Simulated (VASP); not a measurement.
# NiO (Fmm2) in VASP: single point with PBE

Aim: the single point of NiO with PBE.

Everything below comes from runs of VASP 6.6.1. Logs are shortened: lines on timing, memory, paths and dates and some standing lists are left out, and cuts for length are marked.

## Step 1: The cell of the first run

The structure is orthorhombic, space group Fmm2 (No. 42). Conventional cell: a = 3.530 Å, b = 6.786 Å, c = 4.490 Å, α = 90.00°, β = 90.00°, γ = 90.00°. Ni (site symmetry mm2) has 3 O at 1.81 to 1.85 Å within 2.4 Å. O (site symmetry mm2) has 3 Ni at 1.81 to 1.85 Å within 2.4 Å.

## Step 2: Single point, PBE

File INCAR:

```
SYSTEM = NiO
PREC = Accurate
ENCUT = 700
EDIFF = 1E-6
ISMEAR = 0
SIGMA = 0.2
LREAL = .False.
LASPH = .True.
NELM = 120
ALGO = Normal
ISIF = 2
LWAVE = .False.
LCHARG = .True.
GGA = PE
LELF = .True.
LVHAR = .True.
NBANDS = 32
GGA_COMPAT = .False.
```

File KPOINTS:

```
Automatic mesh
0
Gamma
  8 6 4
  0 0 0
```

File POSCAR:

```
NiO
1.0
   -1.7651599711      0.0000000000     -2.2450606805
    1.7651599711      3.3931508422      0.0000000000
    3.5303199422     -3.3931508422     -2.2450606805
Ni O
2 2
Direct
    0.8695855654      0.6231951885      0.6231951885
    0.3695855654      0.1231951885      0.1231951885
    0.4867034246      0.8289011415      0.8289011415
    0.9867034246      0.3289011415      0.3289011415
```

Potentials or basis: VASP PAW PBE potentials, release 64 (Ni_sv_GW, O).

Command:

```bash
$ cat potpaw_PBE.64/Ni_sv_GW/POTCAR potpaw_PBE.64/O/POTCAR > POTCAR
$ mpirun -np 1 vasp_std > vasp.out
```

OUTCAR:

```text
SYSTEM = NiO
   PREC = Accurate
   ENCUT = 700
   EDIFF = 1E-6
   ISMEAR = 0
   LREAL = .False.
   LASPH = .True.
   NELM = 120
   ISIF = 2
   GGA = PE

 ion  position               nearest neighbor table
   1  0.870  0.623  0.623-   3 1.81   4 1.81   3 1.85
   2  0.370  0.123  0.123-   4 1.81   3 1.81   4 1.85
   3  0.487  0.829  0.829-   1 1.81   2 1.81   1 1.85
   4  0.987  0.329  0.329-   2 1.81   1 1.81   2 1.85

  LATTYP: Found a triclinic cell.
 ALAT       =    11.0056671808
 B/A-ratio  =     0.6689955657
 C/A-ratio  =     1.1642687268
 COS(alpha) =     0.0128935745
 COS(beta)  =     0.5542513485
 COS(gamma) =     0.8378127491

  Lattice vectors:

 A1 = (  -3.5303199422,  10.1794525266,  -2.2450606805)
 A2 = (   1.7651599711,   6.7863016844,  -2.2450606805)
 A3 = ( -12.3561197977,   3.3931508422,   0.0000000000)

Analysis of symmetry for initial positions (statically):
=====================================================================
 Subroutine PRICEL returns following result:

  LATTYP: Found a face centered orthorhombic cell.
 ALAT       =     3.5303199422
 B/A-ratio  =     1.2718737776
 C/A-ratio  =     1.9222908392

  Lattice vectors:

 A1 = (  -0.0000000000,   3.3931508422,  -2.2450606805)
 A2 = (   1.7651599711,   3.3931508422,   0.0000000000)
 A3 = (   1.7651599711,   0.0000000000,  -2.2450606805)

   2 primitive cells build up your supercell.

 Routine SETGRP: Setting up the symmetry group for a
 triclinic supercell.

 Subroutine GETGRP returns: Found  1 space group operations
 (whereof  1 operations were pure point group operations)
 out of a pool of  2 trial point group operations.

The static configuration has the point symmetry C_1 .

Analysis of symmetry for dynamics (positions and initial velocities):
=====================================================================
 Subroutine PRICEL returns following result:

  LATTYP: Found a face centered orthorhombic cell.
 ALAT       =     3.5303199422
 B/A-ratio  =     1.2718737776
 C/A-ratio  =     1.9222908392

  Lattice vectors:

 A1 = (  -0.0000000000,   3.3931508422,  -2.2450606805)
 A2 = (   1.7651599711,   3.3931508422,   0.0000000000)
 A3 = (   1.7651599711,   0.0000000000,  -2.2450606805)

[... 104 lines left out ...]
   LNONCOLLINEAR =      F non collinear calculations
   LSORBIT =      F    spin-orbit coupling
   LASPH  =      T    aspherical Exc in radial PAW
   ENCUT  =  700.0 eV  51.45 Ry    7.17 a.u.   6.16  8.25 11.62*2*pi/ulx,y,z
   NELM   =    120;   NELMIN=  2; NELMDL= -5     # of ELM steps
   EDIFF  = 0.1E-05   stopping-criterion for ELM
   LREAL  =      F    real-space projection
   EDIFFG = 0.1E-04   stopping-criterion for IOM
   NSW    =      0    number of steps for IOM
   IBRION =     -1    ionic relax: 0-MD 1-quasi-New 2-CG
   NFREE  =      0    steps in history (QN), initial steepest desc. (CG)
   ISIF   =      2    stress and relaxation
   ISYM   =      2    0-nonsym 1-usesym 2-fastsym
   POTIM  = 0.5000    time-step for ionic-motion
   TEBEG  =    0.0;   TEEND  =   0.0 temperature during run
   PSTRESS=    0.0 pullay stress
   NELECT =      48.0000    total number of electrons
   NUPDOWN=      -1.0000    fix difference up-down
   EMIN   =  10.00;   EMAX   =-10.00  energy-range for DOS
   EFERMI =   0.00;   METHOD = LEGACY
   ISMEAR =     0;   SIGMA  =   0.20  broadening in eV -4-tet -1-fermi 0-gaus
   EFERMI_NEDOS =   21; number of points for ismear=-14 and -15
   IALGO  =     38    algorithm
   IMIX   =      4    mixing-type and parameters
     AMIX     =   0.40;   BMIX     =  1.00
     AMIX_MAG =   1.60;   BMIX_MAG =  1.00
  volume/ion in A,a.u.               =      13.45        90.74
  Fermi-wavevector in a.u.,A,eV,Ry     =   1.576147  2.978487 33.800142  2.484240
  Thomas-Fermi vector in A             =   2.677024
   LORBIT       =      0    0 simple, 1 ext, 2 COOP (PROOUT), +10 PAW based schemes
   GGA     = PE    functional components
   LHFCALC =     F    Hartree Fock is set to
   AEXX    =    0.0000 exact exchange contribution
   IVDW    =     0    specifies the selected vdW correction
   LEPSILON=     F    determine dielectric tensor
   LRPA    =     F    only Hartree local field effects (RPA)
 non-spin polarized calculation
 Gauss-broadening in eV      SIGMA  =   0.20
  energy-cutoff  :      700.00
  volume of cell :       53.79
 maximum number of plane-waves:      2282
 NGX is ok and might be reduce to    28
   NGX = 13   NGY = 17   NGZ = 23

 number of electron      48.0000004 magnetization

 Free energy of the ion-electron system (eV)
  ---------------------------------------------------
  ext. energy  EPLUGINS =         0.00000000
  ---------------------------------------------------
  free energy    TOTEN  =       -24.40218389 eV

  energy without entropy =      -24.30903211  energy(sigma->0) =      -24.35560800

 E-fermi :   2.9704     XC(G=0): -10.3038

 val. band max:        2.9656000509   @ k =   0.5000   0.3333   0.5000
 cond. band min:       2.9730689311   @ k =  -0.2500   0.3333   0.0000
 fundamental gap:      0.0074688802
 Fermi energy:         2.9703521864

 k-point     1 :       0.0000    0.0000    0.0000
  band No.  band energies     occupation
      1    -100.3152      2.00000
      2    -100.3132      2.00000
      3     -61.1887      2.00000
      4     -61.1768      2.00000
      5     -60.8916      2.00000
      6     -60.8765      2.00000
[... 829 lines left out ...]
     31      14.2538      0.00000
     32      14.3834      0.00000

 [... further k-points ...]

------------------------ aborting loop because EDIFF is reached ----------------------------------------

  FORCE on cell =-STRESS in cart. coord.  units (eV):
  Direction    XX          YY          ZZ          XY          YZ          ZX
  --------------------------------------------------------------------------------------
  -------------------------------------------------------------------------------------
  Total        0.0290751     -0.2855874     -0.1567023      0.0011383     -0.0002145      0.0257718
  in kB        0.8660769     -8.5069572     -4.6677821      0.0339082     -0.0063893      0.7676806
  external PRESSURE =      -4.1028875 kB  Pullay stress =       0.0000000 kB

 VOLUME and BASIS-vectors are now :
 -----------------------------------------------------------------------------
  energy-cutoff  :      700.00
  volume of cell :       53.79
      direct lattice vectors                 reciprocal lattice vectors
    -1.765159971  0.000000000 -2.245060680    -0.141630223  0.073677833 -0.334066694
     1.765159971  3.393150842  0.000000000     0.141630223  0.221033498 -0.111355565
     3.530319942 -3.393150842 -2.245060680     0.141630223 -0.073677833 -0.111355565

 POSITION                                       TOTAL-FORCE (eV/Angst)
 -----------------------------------------------------------------------------------
      1.76516      0.00000     -3.35138        -0.008192     -0.000397      0.014422
      0.00000      0.00000     -1.10632        -0.008192     -0.000397      0.014422
      3.53032      0.00000     -2.95361         0.008192      0.000397     -0.014422
     -0.00000      0.00000     -2.95361         0.008192      0.000397     -0.014422
 -----------------------------------------------------------------------------------
    total drift:                                0.001514     -0.001604     -0.002872

  FREE ENERGIE OF THE ION-ELECTRON SYSTEM (eV)
  ---------------------------------------------------
  free  energy   TOTEN  =       -24.4021838932 eV

  energy  without entropy=      -24.3090321138  energy(sigma->0) =      -24.35560800
```

OSZICAR:

```text
N       E                     dE             d eps       ncg     rms          rms(c)
DAV:   1     0.825034642381E+03    0.82503E+03   -0.32668E+04 10504   0.581E+03
DAV:   2     0.450858245496E+02   -0.77995E+03   -0.74921E+03 12264   0.149E+03
DAV:   3    -0.348298358817E+02   -0.79916E+02   -0.78278E+02 12776   0.474E+02
DAV:   4    -0.380576245640E+02   -0.32278E+01   -0.32246E+01 10032   0.752E+01
DAV:   5    -0.381834196903E+02   -0.12580E+00   -0.12572E+00 10088   0.146E+01    0.306E+01
DAV:   6    -0.450643454006E+02   -0.68809E+01   -0.16369E+02 10848   0.709E+02    0.396E+01
DAV:   7    -0.242812766891E+02    0.20783E+02   -0.68832E+01 10504   0.558E+02    0.556E+00
DAV:   8    -0.245092246427E+02   -0.22795E+00   -0.45918E+00 11376   0.220E+01    0.332E+00
DAV:   9    -0.244261002458E+02    0.83124E-01   -0.33194E-01 12800   0.269E+01    0.182E+00
DAV:  10    -0.244118045123E+02    0.14296E-01   -0.28064E-02 11144   0.273E+00    0.134E+00
DAV:  11    -0.244020678726E+02    0.97366E-02   -0.37991E-02 11984   0.519E+00    0.197E-01
DAV:  12    -0.244020376687E+02    0.30204E-04   -0.17814E-03 11496   0.137E+00    0.106E-01
DAV:  13    -0.244021926436E+02   -0.15497E-03   -0.23623E-04 10984   0.617E-01    0.576E-02
DAV:  14    -0.244021859783E+02    0.66653E-05   -0.42752E-05  9808   0.464E-01    0.381E-02
DAV:  15    -0.244021829207E+02    0.30576E-05   -0.45801E-05 11800   0.237E-01    0.478E-03
DAV:  16    -0.244021838932E+02   -0.97259E-06   -0.12874E-06  5256   0.611E-02
   1 F= -.24402184E+02 E0= -.24355608E+02  d E =-.931518E-01
```

It took 9.3 min on 1 thread of Intel Xeon Platinum 8259CL at 2.50GHz (Skylake/Cascade Lake), shared host; peak memory 0.4 GiB.

Results:

```yaml
Free_energy: -24.4022 eV
Pressure: -0.4 GPa
Largest_force: 0.017 eV/Å
Band_gap_on_the_k_mesh: zero (bands 24 and 25 overlap by 0.45 eV)
```

Forces on the atoms (eV/Å):
```
Ni  -0.008  0.000  0.014
Ni  -0.008  0.000  0.014
O    0.008  0.000 -0.014
O    0.008  0.000 -0.014
```

Stress tensor (GPa, compression positive):
```
 0.09  0.00  0.08
 0.00 -0.85  0.00
 0.08  0.00 -0.47
```

Levels at points of the mesh, in eV from the Fermi level:
| k point | band 21 | band 22 | band 23 | band 24 | band 25 | band 26 | band 27 | band 28 |
| --- | --- | --- | --- | --- | --- | --- | --- | --- |
| (0.00, 0.00, 0.00) | -0.97 | -0.69 | -0.60 | 0.16 | 0.31 | 0.74 | 2.17 | 5.34 |
| (0.50, 0.00, 0.00) | -0.85 | -0.85 | -0.22 | -0.22 | -0.11 | -0.11 | 6.60 | 6.60 |
| (0.00, 0.50, 0.00) | -0.79 | -0.79 | -0.54 | -0.54 | 1.06 | 1.06 | 4.76 | 4.76 |
| (0.50, 0.50, 0.00) | -1.02 | -1.01 | -0.69 | -0.65 | 0.16 | 0.74 | 5.34 | 7.13 |
| (0.00, 0.00, 0.50) | -1.12 | -1.12 | -0.47 | -0.47 | 0.97 | 0.97 | 4.04 | 4.05 |
| (0.50, 0.00, 0.50) | -1.09 | -0.86 | -0.81 | -0.69 | 0.16 | 0.74 | 5.34 | 6.20 |
| (0.00, 0.50, 0.50) | -0.85 | -0.69 | -0.65 | 0.16 | 0.36 | 0.74 | 4.96 | 4.98 |
| (0.50, 0.50, 0.50) | -0.71 | -0.71 | -0.23 | -0.23 | -0.13 | -0.13 | 6.69 | 6.69 |

Caveat: the run has no spin polarisation; semilocal functionals often make such compounds metallic where correlation or magnetic order opens a gap, which also shifts bond lengths.
